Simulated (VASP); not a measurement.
# NiO (F-43m) in VASP: further runs, part 2 of 3

VASP 6.6.1. The steps go on from the part before.

## Step 3: Single point, PBEsol-based global hybrid with 25 % exact exchange, collinear spin, ferromagnetic start

POSCAR reads:

```
NiO
1.0
    0.0000000000      2.2406300000      2.2406300000
    2.2406300000      0.0000000000      2.2406300000
    2.2406300000      2.2406300000      0.0000000000
Ni O
1 1
Direct
    0.0000000000      0.0000000000      0.0000000000
    0.7500000000      0.7500000000      0.7500000000
```

INCAR.step1 reads:

```
PREC = Accurate
ENCUT = 520
EDIFF = 1E-5
ISMEAR = -1
SIGMA = 0.05
LREAL = False
LASPH = True
NELM = 150
ALGO = Normal
ISIF = 2
LWAVE = True
LCHARG = False
ISPIN = 2
MAGMOM = 1 0
LORBIT = 11
LMAXMIX = 4
GGA = PE
NBANDS = 19
```

INCAR.step2 reads:

```
PREC = Accurate
ENCUT = 520
EDIFF = 1E-6
ISMEAR = -1
SIGMA = 0.05
LREAL = False
LASPH = True
NELM = 150
ALGO = Normal
ISIF = 2
LWAVE = False
LCHARG = False
ISPIN = 2
MAGMOM = 1 0
LORBIT = 11
LMAXMIX = 4
GGA = PS
LHFCALC = True
AEXX = 0.25
PRECFOCK = Normal
ISTART = 1
NBANDS = 19
```

KPOINTS reads:

```
regular mesh
0
Gamma
  5 5 5
```

Potentials or basis: VASP PAW PBE potentials, release 64 (Ni, O).

Run with:

```bash
> cat potpaw_PBE.64/Ni/POTCAR potpaw_PBE.64/O/POTCAR > POTCAR
> cp INCAR.step1 INCAR
> mpirun -np 1 vasp_std > vasp.out
> cp INCAR.step2 INCAR
> mpirun -np 1 vasp_std > vasp.out
```

OUTCAR:

```text
PREC = Accurate
   ENCUT = 520
   EDIFF = 1E-6
   ISMEAR = -1
   LREAL = False
   LASPH = True
   NELM = 150
   ISIF = 2
   ISPIN = 2
   LORBIT = 11
   GGA = PS
   LHFCALC = True
   AEXX = 0.25
   PRECFOCK = Normal
   ISTART = 1

 ion  position               nearest neighbor table
   1  0.000  0.000  0.000-   2 1.94   2 1.94   2 1.94   2 1.94
   2  0.750  0.750  0.750-   1 1.94   1 1.94   1 1.94   1 1.94

  LATTYP: Found a face centered cubic cell.
 ALAT       =     4.4812600000

  Lattice vectors:

 A1 = (   0.0000000000,   2.2406300000,   2.2406300000)
 A2 = (   2.2406300000,   0.0000000000,   2.2406300000)
 A3 = (   2.2406300000,   2.2406300000,   0.0000000000)

Analysis of symmetry for initial positions (statically):
=====================================================================
 Subroutine PRICEL returns:
 Original cell was already a primitive cell.

 Routine SETGRP: Setting up the symmetry group for a
 face centered cubic supercell.

 Subroutine GETGRP returns: Found 24 space group operations
 (whereof 24 operations were pure point group operations)
 out of a pool of 48 trial point group operations.

The static configuration has the point symmetry T_d .

Analysis of symmetry for dynamics (positions and initial velocities):
=====================================================================
 Subroutine PRICEL returns:
 Original cell was already a primitive cell.

 Routine SETGRP: Setting up the symmetry group for a
 face centered cubic supercell.

 Subroutine GETGRP returns: Found 24 space group operations
 (whereof 24 operations were pure point group operations)
 out of a pool of 48 trial point group operations.

The dynamic configuration has the point symmetry T_d .

Analysis of structural, dynamic, and magnetic symmetry:
=====================================================================
 Subroutine PRICEL returns:
 Original cell was already a primitive cell.

 Routine SETGRP: Setting up the symmetry group for a
 face centered cubic supercell.

 Subroutine GETGRP returns: Found 24 space group operations
 (whereof 24 operations were pure point group operations)
 out of a pool of 48 trial point group operations.

The overall configuration has the point symmetry T_d .

 Subroutine INISYM returns: Found 24 space group operations
 (whereof 24 operations are pure point group operations),
 and found     1 'primitive' translations

----------------------------------------------------------------------------------------

                                     Primitive cell

  volume of cell :      22.4978

  direct lattice vectors                    reciprocal lattice vectors
     0.000000000  2.240630000  2.240630000    -0.223151524  0.223151524  0.223151524
     2.240630000  0.000000000  2.240630000     0.223151524 -0.223151524  0.223151524
     2.240630000  2.240630000  0.000000000     0.223151524  0.223151524 -0.223151524

[... 63 lines left out ...]
   LNONCOLLINEAR =      F non collinear calculations
   LSORBIT =      F    spin-orbit coupling
   LASPH  =      T    aspherical Exc in radial PAW
   ENCUT  =  520.0 eV  38.22 Ry    6.18 a.u.   5.89  5.89  5.89*2*pi/ulx,y,z
   NELM   =    150;   NELMIN=  2; NELMDL=  0     # of ELM steps
   EDIFF  = 0.1E-05   stopping-criterion for ELM
   LREAL  =      F    real-space projection
   EDIFFG = 0.1E-04   stopping-criterion for IOM
   NSW    =      0    number of steps for IOM
   IBRION =     -1    ionic relax: 0-MD 1-quasi-New 2-CG
   NFREE  =      0    steps in history (QN), initial steepest desc. (CG)
   ISIF   =      2    stress and relaxation
   ISYM   =      3    0-nonsym 1-usesym 2-fastsym
   POTIM  = 0.5000    time-step for ionic-motion
   TEBEG  =    0.0;   TEEND  =   0.0 temperature during run
   PSTRESS=    0.0 pullay stress
   NELECT =      16.0000    total number of electrons
   NUPDOWN=      -1.0000    fix difference up-down
   EMIN   =  10.00;   EMAX   =-10.00  energy-range for DOS
   EFERMI =   0.00;   METHOD = LEGACY
   ISMEAR =    -1;   SIGMA  =   0.05  broadening in eV -4-tet -1-fermi 0-gaus
   EFERMI_NEDOS =   21; number of points for ismear=-14 and -15
   IALGO  =     38    algorithm
   IMIX   =      1    mixing-type and parameters
     AMIX     =   0.40;   BMIX     =  1.00
     AMIX_MAG =   1.60;   BMIX_MAG =  1.00
  volume/ion in A,a.u.               =      11.25        75.91
  Fermi-wavevector in a.u.,A,eV,Ry     =   1.461284  2.761427 29.053220  2.135351
  Thomas-Fermi vector in A             =   2.577634
   LORBIT       =     11    0 simple, 1 ext, 2 COOP (PROOUT), +10 PAW based schemes
   GGA     = PS    functional components
   LHFCALC =     T    Hartree Fock is set to
   PRECFOCK=normal    Normal, Fast or Accurate (Low or Medium for compatibility)
   ENCUT4O =  -1.0   cutoff for four orbital integrals eV
   NKREDX  =     1    reduce k-point grid by
   NKREDY  =     1    reduce k-point grid by
   NKREDZ  =     1    reduce k-point grid by
   AEXX    =    0.2500 exact exchange contribution
   HFSCREEN=    0.0000 screening length (either q_TF or 0.3 A-1)
   HFSCREENC=   0.0000 screening length for correlation (either q_TF or 0.3 A-1)
   ENCUTFOCK=  -1.0 apply spherical cutoff to Coloumb kernel
   IVDW    =     0    specifies the selected vdW correction
   LEPSILON=     F    determine dielectric tensor
   LRPA    =     F    only Hartree local field effects (RPA)
 spin polarized calculation
  energy-cutoff  :      520.00
  volume of cell :       22.50
 maximum number of plane-waves:       614
  NGX = 18; NGY = 18; NGZ = 18

 number of electron      16.0000006 magnetization       2.0004441

 Free energy of the ion-electron system (eV)
  ---------------------------------------------------
  ext. energy  EPLUGINS =         0.00000000
  ---------------------------------------------------
  free energy    TOTEN  =       -16.79605559 eV

  energy without entropy =      -16.78968178  energy(sigma->0) =      -16.79286869

 E-fermi :   5.9292     XC(G=0):  -9.0234

 val. band max:        5.9035585208   @ k =  -0.4000   0.4000   0.2000
 cond. band min:       6.4526829410   @ k =  -0.2000   0.2000   0.0000
 fundamental gap:      0.5491244201
 Fermi energy:         5.9291533082

 spin component 1

 k-point     1 :       0.0000    0.0000    0.0000
  band No.  band energies     occupation
      1     -17.5085      1.00000
      2      -3.2104      1.00000
      3      -3.2104      1.00000
      4      -3.2104      1.00000
      5      -0.1082      1.00000
      6      -0.1082      1.00000
[... 196 lines left out ...]
      5      -0.5460      1.00000
      6      -0.3818      1.00000
[... 11 lines left out ...]
     18      35.5602      0.00000
     19      35.9462      0.00000
 Fermi energy:         5.9291533082

 spin component 2

 k-point     1 :       0.0000    0.0000    0.0000
  band No.  band energies     occupation
      1     -16.7102      1.00000
      2      -0.8813      1.00000
      3      -0.8812      1.00000
      4      -0.8812      1.00000
      5       1.2774      1.00000
      6       1.2774      1.00000
[... 197 lines left out ...]
      6       2.0931      1.00000
[... 11 lines left out ...]
     18      35.7913      0.00000
     19      36.1140      0.00000

------------------------ aborting loop because EDIFF is reached ----------------------------------------

  FORCE on cell =-STRESS in cart. coord.  units (eV):
  Direction    XX          YY          ZZ          XY          YZ          ZX
  --------------------------------------------------------------------------------------
  -------------------------------------------------------------------------------------
  Total       -1.3002486     -1.3002486     -1.3002486      0.0000000      0.0000000      0.0000000
  in kB      -92.5969229    -92.5969229    -92.5969229      0.0000000      0.0000000      0.0000000
  external PRESSURE =     -92.5969229 kB  Pullay stress =       0.0000000 kB

 VOLUME and BASIS-vectors are now :
 -----------------------------------------------------------------------------
  energy-cutoff  :      520.00
  volume of cell :       22.50
      direct lattice vectors                 reciprocal lattice vectors
     0.000000000  2.240630000  2.240630000    -0.223151524  0.223151524  0.223151524
     2.240630000  0.000000000  2.240630000     0.223151524 -0.223151524  0.223151524
     2.240630000  2.240630000  0.000000000     0.223151524  0.223151524 -0.223151524

 POSITION                                       TOTAL-FORCE (eV/Angst)
 -----------------------------------------------------------------------------------
      0.00000      0.00000      0.00000        -0.000000     -0.000000     -0.000000
      3.36095      3.36095      3.36095         0.000000      0.000000      0.000000
 -----------------------------------------------------------------------------------
    total drift:                               -0.000020     -0.000006     -0.000014

  FREE ENERGIE OF THE ION-ELECTRON SYSTEM (eV)
  ---------------------------------------------------
  free  energy   TOTEN  =       -16.7960555924 eV

  energy  without entropy=      -16.7896817786  energy(sigma->0) =      -16.79286869

 total charge

# of ion       s       p       d       tot
------------------------------------------
    1        0.382   0.501   8.200   9.083
    2        1.549   3.460   0.000   5.009
--------------------------------------------------
tot          1.931   3.961   8.200  14.092

 magnetization (x)

# of ion       s       p       d       tot
------------------------------------------
    1       -0.009   0.021   1.631   1.643
    2        0.019   0.328   0.000   0.347
--------------------------------------------------
tot          0.010   0.349   1.631   1.990
```

Run time: 36 min. Hardware: 1 thread of AMD EPYC 7R43 (Zen 3), shared host; peak memory 0.12 GiB.

What came out:

```
Free energy                                           : -16.7961 eV
Pressure                                              : -9.3 GPa
Band gap on the k mesh                                : zero (filled and empty bands overlap)
Net moment                                            : 2.00 μB per cell
Site moments                                          : Ni +1.64; O +0.35 μB
Valence electrons inside the program's atomic spheres : Ni 9.08; O 5.01
```

Levels at points of the mesh, in eV from the Fermi level:
Spin up:
```tsv
k point	band 7	band 8	band 9	band 10	band 11	band 12
(0.00, 0.00, 0.00)	-2.61	-2.61	-2.61	0.79	14.97	14.97
```
Spin down:
| k point | band 5 | band 6 | band 7 | band 8 | band 9 | band 10 |
| --- | --- | --- | --- | --- | --- | --- |
| (0.00, 0.00, 0.00) | -4.65 | -4.65 | 0.90 | 2.80 | 2.80 | 2.80 |

Caveat: the k points lie up to 0.49 Å⁻¹ apart, too coarse for converged energies and pressures of a metal; the PAW data sets were made with another functional, which shifts forces and pressure a little; a cell with one magnetic atom can't hold antiferromagnetic order, which such compounds often take.

(Continued in part 3 of 3.)

The gap in the log of VASP goes by the Fermi energy; the results here count the filled bands.